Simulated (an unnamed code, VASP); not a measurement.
## FeO: VASP beside the unnamed code

INCAR

```
SYSTEM = FeO
PREC     = Accurate       ! precision mode
ENCUT    = 700            ! plane-wave cutoff, eV
EDIFF    = 1E-6           ! SCF threshold, eV
ISMEAR   = -1             ! smearing method
SIGMA    = 0.05           ! smearing width, eV
LREAL    = .FALSE.        ! projectors in reciprocal space
LASPH    = .TRUE.         ! aspherical terms in the spheres
NELM     = 200            ! most SCF steps
ALGO     = Normal         ! electronic algorithm
ISIF     = 2              ! what is computed and relaxed
LWAVE    = .FALSE.        ! write WAVECAR
LCHARG   = .TRUE.         ! write CHGCAR
ISPIN    = 2              ! spin polarisation
MAGMOM   = 3 0            ! initial moments
LORBIT   = 11             ! projections on sites
LMAXMIX  = 4              ! l up to which the mixer works
GGA      = PE             ! functional
IVDW     = 13             ! dispersion correction
LELF     = .TRUE.         ! ELF
LVHAR    = .TRUE.       
NBANDS   = 22             ! bands
GGA_COMPAT= .FALSE.
```

The input KPOINTS:

```
regular mesh
0
G
  11 11 11
  0 0 0
```

Contents of POSCAR:

```
FeO
1.0
    0.0000000000      2.1837637790      2.1837637790
    2.1837637790      0.0000000000      2.1837637790
    2.1837637790      2.1837637790      0.0000000000
Fe O
1 1
Direct
    0.0000000000      0.0000000000      0.0000000000
    0.5000000000      0.5000000000      0.5000000000
```

The input input.yaml:

```yaml
crystal:
  lattice:
    - [0.0, 2.183763779, 2.183763779]
    - [2.183763779, 0.0, 2.183763779]
    - [2.183763779, 2.183763779, 0.0]
  atoms:
    - { symbol: Fe, position: [0.0, 0.0, 0.0], spin: 3.0 }
    - { symbol: O, position: [0.5, 0.5, 0.5] }
hamiltonian:
  xc: pbe
  pseudopotentials: { kind: paw }
  dispersion: d4
magnetization:
  spin_polarized: true
kpoints:
  mp_grid: { grid: [11, 11, 11] }
scf:
  occupations: { method: fermi_dirac, width: 0.05 }
output:
  forces: true
  stress: true
  eigenvalues: true
  write_density: true
  write_potential: true
  elf: true
  volumetric_format: npy
```

Alike in both runs: task single point; functional PBE; dispersion D4; k mesh 11 × 11 × 11; occupations fermi-dirac, width 0.05 eV; collinear spin.

|  | VASP | unnamed code |
| --- | --- | --- |
| version | VASP 6.6.1 | unnamed code |
| potentials or method | VASP PAW PBE potentials, release 64 (Fe_sv, O) | unnamed-code PAW |
| plane-wave cutoff (eV) | 700 | 420 |
| valence electrons in the cell | 22 | 22 |

VASP gave:

| Quantity | Value |
| --- | --- |
| gap on the k mesh at the Fermi level (eV) | none |
| pressure (GPa) | -11.9 |
| net moment per atom (μB) | 2.00 |
| size of the moment on the site where the two differ most (μB) | 0.29 |

Problem. Estimate the unnamed code's values.

Solution. gap on the k mesh at the Fermi level (eV): none; pressure (GPa): -10.8; net moment per atom (μB): 2.00; size of the moment on the site where the two differ most (μB): 0.31.

Site moments also hang on the region over which each program counts them. A gap of «none» marks a metal or a gap that the smearing closes.

Run times:

- unnamed code: 3 s of wall time on 2 threads of an Arm Neoverse V1, started by `dft run input.yaml --threads 2 --pin off --max-ram 5120MiB --backend cpu --events-out ev --progress --plain --runs-dir out`.

Each run was timed once on a host shared with other jobs, which can slow it. A time includes anything else that the run computed. The unnamed code was a development build. These times show the scale of the cost.
